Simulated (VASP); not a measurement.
A run of VASP 6.6.1:

INCAR

```
SYSTEM = Si6Ge
PREC = Accurate
ENCUT = 500
EDIFF = 1E-7
ISMEAR = 0
SIGMA = 0.2
LREAL = .False.
LASPH = .True.
NELM = 120
ALGO = Normal
ISIF = 3
LWAVE = .False.
LCHARG = .False.
GGA = PE
IBRION = 2
NSW = 36
EDIFFG = -0.08
GGA_COMPAT = .False.
NELMIN = 4
```

Contents of KPOINTS:

```
Automatic mesh
0
Gamma
  4 4 4
  0 0 0
```

File POSCAR:

```
Si6Ge
1.0
    4.9576987700      0.0000000000      0.0000000000
   -2.4788493800      4.2934930800      0.0000000000
    0.0000000000      0.0000000000      4.2009348800
Si Ge
6 1
Direct
    0.0000000000      0.3336124100      0.5000000000
    0.6663875900      0.6663875900      0.5000000000
    0.3336124100      0.0000000000      0.5000000000
    0.0000000000      0.6663875900      0.5000000000
    0.3336124100      0.3336124100      0.5000000000
    0.6663875900      0.0000000000      0.5000000000
    0.0000000000      0.0000000000      0.0000000000
```

Potentials or basis: VASP PAW PBE potentials, release 64 (Si, Ge_d).

Run with:

```console
$ cat potpaw_PBE.64/Si/POTCAR potpaw_PBE.64/Ge_d/POTCAR > POTCAR
$ mpirun -np 1 vasp_std > vasp.out
```

Hardware: 1 thread of Intel(R) Xeon(R) Processor (Emerald Rapids) (shared host).

Q: How long does it take, and how much memory?

A: Run time: 7.1 min on 1 thread of Intel(R) Xeon(R) Processor (Emerald Rapids) (shared host), peak memory 0.2 GiB. Counts: scf iterations 211, k points 12, ion steps 15.
